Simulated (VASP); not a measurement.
# GaCo4 (F-43m) in VASP: further runs, part 2 of 2

VASP 6.6.1. Earlier steps stand in the parts before.

## (4) Single point, PBE, collinear spin, ferromagnetic start

This run uses another cell than the first one, of 14.59 Å³/atom.

INCAR

```
  ALGO = Normal
  EDIFF = 1E-6
  ENCUT = 520
  GGA = PE
  ISIF = 2
  ISMEAR = 0
  ISPIN = 2
  LASPH = True
  LCHARG = True
  LELF = True
  LMAXMIX = 4
  LORBIT = 11
  LREAL = False
  LVHAR = True
  LWAVE = False
  MAGMOM = 0 1.91 1.91 1.91 1.91
  NBANDS = 36
  NELM = 150
  PREC = Accurate
  SIGMA = 0.1
```

KPOINTS

```
k-points
0
Gamma
  10 10 10
```

POSCAR

```
GaCo4
1.0
    0.0000000000      3.3162234407      3.3162234407
    3.3162234407      0.0000000000      3.3162234407
    3.3162234407      3.3162234407      0.0000000000
Ga Co
1 4
Direct
    0.0000000000      0.0000000000      0.0000000000
    0.3751128422      0.8746614733      0.3751128422
    0.3751128422      0.3751128422      0.3751128422
    0.8746614733      0.3751128422      0.3751128422
    0.3751128422      0.3751128422      0.8746614733
```

Potentials or basis: VASP PAW PBE potentials, release 64 (Ga_d, Co).

The run is started by

```
> cat potpaw_PBE.64/Ga_d/POTCAR potpaw_PBE.64/Co/POTCAR > POTCAR
> mpirun -np 1 vasp_std > vasp.out
```

OUTCAR:

```text
EDIFF = 1E-6
   ENCUT = 520
   GGA = PE
   ISIF = 2
   ISMEAR = 0
   ISPIN = 2
   LASPH = True
   LORBIT = 11
   LREAL = False
   NELM = 150
   PREC = Accurate

 ion  position               nearest neighbor table
   1  0.000  0.000  0.000-   2 2.75   4 2.75   5 2.75   3 2.75   3 2.75   3 2.75   2 2.75   4 2.75
                             5 2.75   2 2.75   4 2.75   5 2.75
   2  0.375  0.875  0.375-   3 2.34   4 2.34   5 2.34   5 2.35   3 2.35   4 2.35   1 2.75   1 2.75
                             1 2.75
   3  0.375  0.375  0.375-   2 2.34   4 2.34   5 2.34   5 2.35   2 2.35   4 2.35   1 2.75   1 2.75
                             1 2.75
   4  0.875  0.375  0.375-   2 2.34   3 2.34   5 2.34   3 2.35   5 2.35   2 2.35   1 2.75   1 2.75
                             1 2.75
   5  0.375  0.375  0.875-   2 2.34   3 2.34   4 2.34   3 2.35   2 2.35   4 2.35   1 2.75   1 2.75
                             1 2.75

  LATTYP: Found a face centered cubic cell.
 ALAT       =     6.6324468814

  Lattice vectors:

 A1 = (   0.0000000000,   3.3162234407,   3.3162234407)
 A2 = (   3.3162234407,   0.0000000000,   3.3162234407)
 A3 = (   3.3162234407,   3.3162234407,   0.0000000000)

Analysis of symmetry for initial positions (statically):
=====================================================================
 Subroutine PRICEL returns:
 Original cell was already a primitive cell.

 Routine SETGRP: Setting up the symmetry group for a
 face centered cubic supercell.

 Subroutine GETGRP returns: Found 24 space group operations
 (whereof 24 operations were pure point group operations)
 out of a pool of 48 trial point group operations.

The static configuration has the point symmetry T_d .

Analysis of symmetry for dynamics (positions and initial velocities):
=====================================================================
 Subroutine PRICEL returns:
 Original cell was already a primitive cell.

 Routine SETGRP: Setting up the symmetry group for a
 face centered cubic supercell.

 Subroutine GETGRP returns: Found 24 space group operations
 (whereof 24 operations were pure point group operations)
 out of a pool of 48 trial point group operations.

The dynamic configuration has the point symmetry T_d .

Analysis of structural, dynamic, and magnetic symmetry:
=====================================================================
 Subroutine PRICEL returns:
 Original cell was already a primitive cell.

 Routine SETGRP: Setting up the symmetry group for a
 face centered cubic supercell.

 Subroutine GETGRP returns: Found 24 space group operations
 (whereof 24 operations were pure point group operations)
 out of a pool of 48 trial point group operations.

The overall configuration has the point symmetry T_d .

 Subroutine INISYM returns: Found 24 space group operations
 (whereof 24 operations are pure point group operations),
 and found     1 'primitive' translations

----------------------------------------------------------------------------------------

                                     Primitive cell

  volume of cell :      72.9393

  direct lattice vectors                    reciprocal lattice vectors
     0.000000000  3.316223441  3.316223441    -0.150773918  0.150773918  0.150773918
     3.316223441  0.000000000  3.316223441     0.150773918 -0.150773918  0.150773918
     3.316223441  3.316223441  0.000000000     0.150773918  0.150773918 -0.150773918

  length of vectors
     4.689848166  4.689848166  4.689848166     0.261148086  0.261148086  0.261148086

  position of ions in fractional coordinates (direct lattice)
     0.000000000  0.000000000  0.000000000
[... 92 lines left out ...]
   POTIM  = 0.5000    time-step for ionic-motion
   TEBEG  =    0.0;   TEEND  =   0.0 temperature during run
   PSTRESS=    0.0 pullay stress
   NELECT =      49.0000    total number of electrons
   NUPDOWN=      -1.0000    fix difference up-down
   EMIN   =  10.00;   EMAX   =-10.00  energy-range for DOS
   EFERMI =   0.00;   METHOD = LEGACY
   ISMEAR =     0;   SIGMA  =   0.10  broadening in eV -4-tet -1-fermi 0-gaus
   EFERMI_NEDOS =   21; number of points for ismear=-14 and -15
   IALGO  =     38    algorithm
   IMIX   =      4    mixing-type and parameters
     AMIX     =   0.40;   BMIX     =  1.00
     AMIX_MAG =   1.60;   BMIX_MAG =  1.00
  volume/ion in A,a.u.               =      14.59        98.44
  Fermi-wavevector in a.u.,A,eV,Ry     =   1.433793  2.709476 27.970339  2.055762
  Thomas-Fermi vector in A             =   2.553272
   LORBIT       =     11    0 simple, 1 ext, 2 COOP (PROOUT), +10 PAW based schemes
   GGA     = PE    functional components
   LHFCALC =     F    Hartree Fock is set to
   AEXX    =    0.0000 exact exchange contribution
   IVDW    =     0    specifies the selected vdW correction
   LEPSILON=     F    determine dielectric tensor
   LRPA    =     F    only Hartree local field effects (RPA)
 spin polarized calculation
 Gauss-broadening in eV      SIGMA  =   0.10
  energy-cutoff  :      520.00
  volume of cell :       72.94
 maximum number of plane-waves:      1989
   NGX = 17   NGY = 17   NGZ = 17

 number of electron      48.9999984 magnetization       6.4464037

 Free energy of the ion-electron system (eV)
  ---------------------------------------------------
  ext. energy  EPLUGINS =         0.00000000
  ---------------------------------------------------
  free energy    TOTEN  =       -28.94358745 eV

  energy without entropy =      -28.91738579  energy(sigma->0) =      -28.93048662

 E-fermi :   6.8430     XC(G=0): -11.5991

 val. band max:        6.8363968352   @ k =   0.2000   0.1000   0.0000
 cond. band min:       6.8460524336   @ k =  -0.3000   0.4000   0.1000
 fundamental gap:      0.0096555984
 Fermi energy:         6.8430221085

 spin component 1

 k-point     1 :       0.0000    0.0000    0.0000
  band No.  band energies     occupation
      1      -7.6629      1.00000
      2      -7.6629      1.00000
      3      -7.6545      1.00000
      4      -7.6545      1.00000
      5      -7.6545      1.00000
      6      -2.0456      1.00000
[... 925 lines left out ...]
     35      16.3714      0.00000
     36      16.5398      0.00000

 [... further k-points ...]

 spin component 2

 k-point     1 :       0.0000    0.0000    0.0000
  band No.  band energies     occupation
      1      -7.6732      1.00000
      2      -7.6732      1.00000
      3      -7.6657      1.00000
      4      -7.6657      1.00000
      5      -7.6657      1.00000
      6      -2.0635      1.00000
[... 925 lines left out ...]
     35      16.6094      0.00000
     36      16.7342      0.00000

 [... further k-points ...]

------------------------ aborting loop because EDIFF is reached ----------------------------------------

  FORCE on cell =-STRESS in cart. coord.  units (eV):
  Direction    XX          YY          ZZ          XY          YZ          ZX
  --------------------------------------------------------------------------------------
  -------------------------------------------------------------------------------------
  Total       -0.1870006     -0.1870006     -0.1870006      0.0000000      0.0000000      0.0000000
  in kB       -4.1076393     -4.1076393     -4.1076393      0.0000000      0.0000000      0.0000000
  external PRESSURE =      -4.1076393 kB  Pullay stress =       0.0000000 kB

 VOLUME and BASIS-vectors are now :
 -----------------------------------------------------------------------------
  energy-cutoff  :      520.00
  volume of cell :       72.94
      direct lattice vectors                 reciprocal lattice vectors
     0.000000000  3.316223441  3.316223441    -0.150773918  0.150773918  0.150773918
     3.316223441  0.000000000  3.316223441     0.150773918 -0.150773918  0.150773918
     3.316223441  3.316223441  0.000000000     0.150773918  0.150773918 -0.150773918

 POSITION                                       TOTAL-FORCE (eV/Angst)
 -----------------------------------------------------------------------------------
      0.00000      0.00000      0.00000         0.000000      0.000000      0.000000
      4.14453      2.48792      4.14453        -0.002438      0.002438     -0.002438
      2.48792      2.48792      2.48792         0.002438      0.002438      0.002438
      2.48792      4.14453      4.14453         0.002438     -0.002438     -0.002438
      4.14453      4.14453      2.48792        -0.002438     -0.002438      0.002438
 -----------------------------------------------------------------------------------
    total drift:                                0.000001      0.000001      0.000002

  FREE ENERGIE OF THE ION-ELECTRON SYSTEM (eV)
  ---------------------------------------------------
  free  energy   TOTEN  =       -28.9435874545 eV

  energy  without entropy=      -28.9173857938  energy(sigma->0) =      -28.93048662

 total charge

# of ion       s       p       d       tot
------------------------------------------
    1        0.876   0.665   9.982  11.523
    2        0.515   0.458   7.277   8.251
    3        0.515   0.458   7.277   8.251
    4        0.515   0.458   7.277   8.251
    5        0.515   0.458   7.277   8.251
--------------------------------------------------
tot          2.937   2.497  39.091  44.525

 magnetization (x)

# of ion       s       p       d       tot
------------------------------------------
    1        0.029  -0.091  -0.007  -0.068
    2        0.000  -0.027   1.688   1.662
    3        0.000  -0.027   1.688   1.662
    4        0.000  -0.027   1.688   1.662
    5        0.000  -0.027   1.688   1.662
--------------------------------------------------
tot          0.031  -0.199   6.747   6.578
```

Run time: 2.6 min. Hardware: 1 thread of AMD EPYC 9R45 (Zen 5), shared host; peak memory 0.32 GiB.

Results:

* Free energy: -28.9436 eV
* Pressure: -0.4 GPa
* Largest force: 0.004 eV/Å
* Net moment: 6.45 μB per cell
* Site moments: Ga -0.07; Co +1.66 μB
* Valence electrons inside the program's atomic spheres: Ga 11.52; Co 8.25

Forces in eV/Å, atoms in the order of the input:
```
Ga   0.000  0.000  0.000
Co  -0.002  0.002 -0.002
Co   0.002  0.002  0.002
Co   0.002 -0.002 -0.002
Co  -0.002 -0.002  0.002
```

## (5) Summary

| task | cell | k mesh | cutoff (eV) | gap on the mesh (eV) | pressure (GPa) | moment (μB) |
| --- | --- | --- | --- | --- | --- | --- |
| single point | a = 4.695 Å, angles 60.0°, 5 atoms, atomic positions A | 6 × 6 × 6 | 520 | none | -0.4 | 6.62 |
| relaxation of cell and atoms | relaxed from a = 4.347 Å, angles 60.0°, 5 atoms, atomic positions B | 6 × 6 × 6 | 600 | none | -0.1 | 6.60 |
| single point | a = 4.690 Å, angles 60.0°, 5 atoms, atomic positions A | 10 × 10 × 10 | 520 | none | -0.4 | 6.45 |

Alike in all rows: level PBE; potentials or basis VASP PAW PBE potentials, release 64 (Ga_d, Co); spin collinear, ferromagnetic start; smearing gaussian 0.1 eV.

Caveats: the volume moved by over 15 % at a fixed basis, so the end points are rough (at least some runs).

Total energies depend on the potentials used, so only differences within one code and one set of settings carry meaning.

The gap in the log of VASP goes by the Fermi energy; the results here count the filled bands.